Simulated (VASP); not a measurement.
Wanted: the native input for a VASP 6.6.1 run.

```
Task                   : single point
Functional             : PBE
Potentials or basis    : VASP PAW PBE potentials, release 64 (Re, I)
Cutoff                 : 500 eV
k mesh                 : 4 × 4 × 4
Occupations            : gaussian, width 0.1 eV
Spin                   : collinear spin
Starting moments       : [1.0, 0.0, 0.0, 0.0, 0.0] μB
Dipole correction      : no
Second try             : not_converged
Further INCAR settings : ALGO = All; EDIFF = 1e-06; NBANDS = 30
```

The structure of ReI4 lies in POSCAR:

```
ReI4
1.0
   -3.6177083400      3.6177083400      3.6177083400
    3.6177083400     -3.6177083400      3.6177083400
    3.6177083400      3.6177083400     -3.6177083400
Re I
1 4
Direct
    0.0000000000      0.0000000000      0.0000000000
    0.5000000000      0.5000000000      0.5000000000
    0.5000000000      0.0000000000      0.0000000000
    0.0000000000      0.0000000000      0.5000000000
    0.0000000000      0.5000000000      0.0000000000
```

The cell was generated, and may not be a known phase.

The input as run:

INCAR

```
PREC = Accurate
ENCUT = 500
EDIFF = 1E-6
ISMEAR = 0
SIGMA = 0.1
LREAL = False
LASPH = True
NELM = 300
ALGO = All
ISIF = 2
LWAVE = False
LCHARG = False
ISPIN = 2
MAGMOM = 1 0 0 0 0
LORBIT = 11
LMAXMIX = 4
GGA = PE
NBANDS = 30
GGA_COMPAT = False
ISEARCH = 1
KPAR = 4
```

KPOINTS

```
Automatic mesh
0
Gamma
  4 4 4
```

Potentials or basis: VASP PAW PBE potentials, release 64 (Re, I).

Launch:

```bash
$ cat potpaw_PBE.64/Re/POTCAR potpaw_PBE.64/I/POTCAR > POTCAR
$ mpirun -np 4 vasp_std > vasp.out
```

Results of the run:

The pressure is -1.6 GPa. The net moment is 3.61 μB per cell and the site moments are Re +3.23; I -0.02 μB. The valence electrons inside the program's atomic spheres are Re 5.13; I 4.22.

It took 9.8 min on 4 MPI ranks on Intel(R) Xeon(R) Platinum 8259CL CPU @ 2.50GHz (Skylake/Cascade Lake), on a shared host, peak memory 0.48 GiB a rank.
